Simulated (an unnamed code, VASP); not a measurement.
GaN: VASP beside the unnamed code

```xyz
8
Lattice="4.8876 0.1770 0.0469 -0.1770 -4.6369 0.0073 -0.0469 0.0073 -4.5323" Properties=species:S:1:pos:R:3 pbc="T T T"
Ga   -0.2439   -2.1471   -2.1680
Ga    2.4990    0.1528   -2.3658
Ga    2.4256   -2.0883   -0.0006
Ga    0.0170   -0.0075    0.0019
N     3.5513   -3.5242   -3.3834
N     1.1413   -1.0011   -3.3871
N     1.0132   -3.6242   -0.9372
N     3.5875   -1.1180   -1.1940
```

Change from the starting cell: all atoms moved at random (sigma 0.1 Å a component), cell strained at random (sigma 0.05).

Alike in both runs: task single point; functional LDA; k mesh 6 × 6 × 6; occupations gaussian, width 0.05 eV; no spin polarisation.

```csv
,VASP,unnamed code
version,VASP 6.6.1,unnamed code
potentials or method,"VASP PAW LDA potentials, release 64 (Ga_d, N), cutoff 520 eV","scalar-relativistic, plane waves, PAW"
valence electrons in the cell,72,72
```

|  | VASP | unnamed code | unnamed code less VASP |
| --- | --- | --- | --- |
| gap on the k mesh at the Fermi level (eV) | 0.42 | 0.42 | -0.004 |
| least direct gap on the mesh (eV) | 0.42 | 0.42 | -0.004 |
| pressure (GPa) | -10.2 | -10.9 | -0.70 |
| traceless stress, the component that is largest in VASP (GPa) | -11.01 | -10.89 | +0.127 |
| rms of the force components (eV/Å) | 2.721 | 2.680 | -0.0404 |

LDA's correlation is that of Perdew and Zunger in VASP and of Perdew and Wang (1992) in the unnamed code. Atom by atom the forces differ by 0.043 eV/Å (rms over components).

How long it took:

- unnamed code: 29 s of wall time on 2 threads of an Arm Neoverse V1, started by `dft run input.yaml --threads 2 --pin off --max-ram 5120MiB --backend cpu --events-out ev --progress --plain --runs-dir out`.

Each run was timed once on a shared host, so it is rough. A run may also have computed things that aren't shown. The unnamed code was a development build.
